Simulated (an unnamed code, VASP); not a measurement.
**SrCl2: VASP beside the unnamed code**

```xyz
9
Lattice="3.4855 -3.4855 0.0000 3.4855 0.0000 -3.4855 7.4040 7.4040 7.4040" Properties=species:S:1:pos:R:3 pbc="T T T"
Sr    5.8093   -1.1617   -1.1617
Sr    5.8093    5.8093    5.8093
Sr    5.8093    2.3238    2.3238
Cl    7.5520    0.5810    0.5810
Cl    4.0665   -2.9045    0.5810
Cl    7.5520    4.0665    4.0665
Cl   11.0375    4.0665    4.0665
Cl   11.0375    0.5810    0.5810
Cl    4.0665    0.5810    0.5810
```

Alike in both runs: task single point; functional LDA; k mesh 5 × 5 × 2; occupations gaussian, width 0.05 eV; no spin polarisation.

|  | VASP | unnamed code |
| --- | --- | --- |
| version | VASP 6.6.1 | unnamed code |
| potentials or method | VASP PAW LDA potentials, release 64 (Sr_sv, Cl) | scalar-relativistic, plane waves, PAW |
| plane-wave cutoff (eV) | 520 | 420 |
| valence electrons in the cell | 72 | 72 |

|  | VASP | unnamed code | unnamed code less VASP |
| --- | --- | --- | --- |
| gap on the k mesh at the Fermi level (eV) | 4.75 | 4.75 | -0.007 |
| least direct gap on the mesh (eV) | 4.95 | 4.94 | -0.010 |
| pressure (GPa) | -3.3 | -3.4 | -0.10 |
| traceless stress, the component that is largest in VASP (GPa) | 0.09 | 0.10 | +0.014 |
| rms of the force components (eV/Å) | 0.048 | 0.046 | -0.0022 |

LDA's correlation is that of Perdew and Zunger in VASP and of Perdew and Wang (1992) in the unnamed code. Atom by atom the forces differ by 0.004 eV/Å (rms over components).

Run times:

- unnamed code: 8.4 s of wall time on 2 threads (processor not recorded), started by `dft run input.yaml --threads 2 --pin off --max-ram 2560MiB --backend cpu --events-out ev --progress --plain --runs-dir out`.

Each run was timed once on a shared host, so it is rough. A time includes anything else that the run computed. The unnamed code was a development build.
